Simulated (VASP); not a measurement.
TiO2, 6 atoms in the cell. The structure is tetragonal, space group I4_1/amd (No. 141). Conventional cell: a = 3.818 Å, b = 3.818 Å, c = 9.778 Å, α = 90.00°, β = 90.00°, γ = 90.00°. Within 2.5 Å of Ti (site symmetry -4m2) lie 6 O at 1.86 to 2.00 Å. Within 2.5 Å of O (site symmetry 2mm) lie 3 Ti at 1.86 to 2.00 Å and 2 O at 2.29 Å.  This cell differs from its parent crystal: atoms shifted along a free coordinate, c/a of the conventional cell at fixed volume 2.5611.

- Program: VASP 6.6.1
- Task: single point
- Functional: PBE
- Potentials or basis: VASP PAW PBE potentials, release 64 (Ti_sv, O)
- Cutoff: 600 eV
- k mesh: 8 × 8 × 8
- Occupations: gaussian, width 0.05 eV
- Spin: no spin polarisation
- Hubbard terms: Ti d U = 4.0 eV
- Dipole correction: no
- Further INCAR settings: ALGO = Normal; EDIFF = 1e-06; NBANDS = 33

Potentials or basis: VASP PAW PBE potentials, release 64 (Ti_sv, O).

Command:

```console
$ cat potpaw_PBE.64/Ti_sv/POTCAR potpaw_PBE.64/O/POTCAR > POTCAR
$ mpirun -np 1 vasp_std > vasp.out
```

Hardware: 1 thread of Oxide Virtual Turin-like Processor (shared host).

Q: Estimate the wall time of this run.

A: Run time: 10 min on 1 thread of Oxide Virtual Turin-like Processor, on a shared host, peak memory 0.36 GiB. Counts: scf iterations 16, k points 59.
